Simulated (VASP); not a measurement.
Set up this calculation in VASP 6.6.1, as the native input.

| Quantity | Value |
| --- | --- |
| Task | single point |
| Functional | PBE |
| Potentials or basis | VASP PAW PBE potentials, release 64 (Ga_d, N) |
| Cutoff | 520 eV |
| k mesh | 6 × 6 × 6 |
| Occupations | gaussian, width 0.05 eV |
| Spin | no spin polarisation |
| Dipole correction | no |
| Further INCAR settings | ALGO = Normal; EDIFF = 1e-06; NBANDS = 46 |

The structure of GaN lies in POSCAR:

```
GaN
1.0
    4.5070012150      0.0000000000      0.0000000000
    0.0000000000     -4.5070012150      0.0000000000
    0.0000000000      0.0000000000     -4.5070012150
Ga N
4 4
Direct
    0.0000000000      0.5000000000      0.5798757273
    0.5000000000      0.0000000000      0.5000000000
    0.5000000000      0.5000000000      0.0000000000
    0.0000000000      0.0000000000      0.0000000000
    0.7500000000      0.7500000000      0.7500000000
    0.2500000000      0.2500000000      0.7500000000
    0.2500000000      0.7500000000      0.2500000000
    0.7500000000      0.2500000000      0.2500000000
```

This cell differs from its parent crystal: atom 1 (Ga) moved -0.360 Å along Cartesian [0 0 1].

One way to write it, as run:

INCAR

```
PREC     = Accurate       # precision mode
ENCUT    = 520            # plane-wave cutoff, eV
EDIFF    = 1E-6           # SCF threshold, eV
ISMEAR   = 0              # smearing method
SIGMA    = 0.05           # smearing width, eV
LREAL    = F              # projectors in reciprocal space
LASPH    = T              # aspherical terms in the spheres
NELM     = 100            # most SCF steps
ALGO     = Normal         # electronic algorithm
ISIF     = 2              # what is computed and relaxed
LWAVE    = F              # write WAVECAR
LCHARG   = F              # write CHGCAR
GGA      = PE             # functional
NBANDS   = 46             # bands
```

KPOINTS

```
Automatic mesh
0
Gamma
  6 6 6
```

Potentials or basis: VASP PAW PBE potentials, release 64 (Ga_d, N).

Run with:

```bash
$ cat potpaw_PBE.64/Ga_d/POTCAR potpaw_PBE.64/N/POTCAR > POTCAR
$ mpirun -np 1 vasp_std > vasp.out
```

It gave:

```yaml
Pressure: 8.8 GPa
Largest_force: 5.757 eV/Å
Band_gap_on_the_k_mesh: 1.30 eV, direct
```

Caveat: the cell differs from its parent crystal (atom 1 (Ga) moved -0.360 Å along Cartesian [0 0 1]); forces of over 1 eV/Å act on the atoms, so gaps and moduli don't describe the material at rest.

Run time: 3.4 min on 1 thread of Intel(R) Xeon(R) Platinum 8375C CPU @ 2.90GHz (Ice Lake) (shared host), peak memory 0.3 GiB.
